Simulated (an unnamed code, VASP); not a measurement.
**Ti: VASP beside the unnamed code**

```xyz
2
Lattice="-1.9369 1.5891 1.4180 1.5891 -1.9369 1.4180 3.5241 3.5241 -2.0549" Properties=species:S:1:pos:R:3 pbc="T T T"
Ti   -1.7902    1.4425    1.4180
Ti    0.5600    2.6163    0.3905
```

Alike in both runs: task single point; functional revPBE; k mesh 16 × 16 × 8; occupations fermi-dirac, width 0.1 eV; no spin polarisation.

```csv
,VASP,unnamed code
version,VASP 6.6.1,unnamed code
potentials or method,"VASP PAW PBE potentials, release 64 (Ti_sv)","plane waves (420 eV) with PAW, scalar-relativistic"
plane-wave cutoff (eV),500,420
valence electrons in the cell,24,24
```

VASP gave:

* pressure (GPa): 9.9
* traceless stress, the component that is largest in VASP (GPa): 0.08

Question: What did the unnamed code give for the same quantities?

Answer: Pressure (GPa): 10.3; traceless stress, the component that is largest in VASP (GPa): 0.08.

VASP's potentials were made for PBE, not for revPBE. With one functional, cell and mesh, what is left measures potentials, basis and numerics.

How long it took:

- unnamed code: 6.3 s of wall time on 2 threads of an Intel Xeon Platinum 8488C (Sapphire Rapids).

Each time is that of a single run on a shared host, so it is rough. A time includes anything else that the run computed. The unnamed code was a development build. These times show the scale of the cost.
